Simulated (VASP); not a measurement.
A run of VASP 6.6.1 is set up as follows.

The input INCAR:

```
SYSTEM = ZnF2
  PREC = Accurate
  ENCUT = 600
  EDIFF = 1E-6
  ISMEAR = 0
  SIGMA = 0.01
  LREAL = .False.
  LASPH = .True.
  NELM = 120
  ALGO = Normal
  ISIF = 2
  LWAVE = .False.
  LCHARG = .False.
  NBANDS = 64
  GGA_COMPAT = .False.
```

File KPOINTS:

```
regular mesh
0
Gamma
  6 9 5
  0 0 0
```

The input POSCAR:

```
ZnF2
1.0
    5.1157078431      0.0000000000      0.0000000000
    0.0000000000      3.2417239649      0.0000000000
    0.0000000000      0.0000000000      6.1624224311
Zn F
4 8
Direct
    0.2569573292      0.2500000000      0.1022348076
    0.7430426708      0.7500000000      0.8977651924
    0.2430426708      0.7500000000      0.6022348076
    0.7569573292      0.2500000000      0.3977651924
    0.8620763400      0.2500000000      0.0851934117
    0.1379236600      0.7500000000      0.9148065883
    0.6379236600      0.7500000000      0.5851934117
    0.3620763400      0.2500000000      0.4148065883
    0.4882567574      0.2500000000      0.8404538947
    0.5117432426      0.7500000000      0.1595461053
    0.0117432426      0.7500000000      0.3404538947
    0.9882567574      0.2500000000      0.6595461053
```

Potentials or basis: VASP PAW LDA potentials, release 64 (Zn, F).

Command:

```sh
$ cat potpaw_LDA.64/Zn/POTCAR potpaw_LDA.64/F/POTCAR > POTCAR
$ mpirun -np 1 vasp_std > vasp.out
```

(1) What does it give for the pressure?

(2) Predict the band gap on the k mesh.

(3) Estimate the largest force.

Results:

(1) 16.2 GPa.

(2) 4.00 eV (least direct gap 4.04 eV).

(3) 0.062 eV/Å.

Caveat: the cell stands under pressure; an odd mesh through Γ misses points on the zone boundary, where band edges can lie.

The LDA single point behind this (12 atoms in its input) needed 7.4 min of wall time on one MPI rank of AMD EPYC 7R13 (Zen 3). The host was shared, so the time is rough.
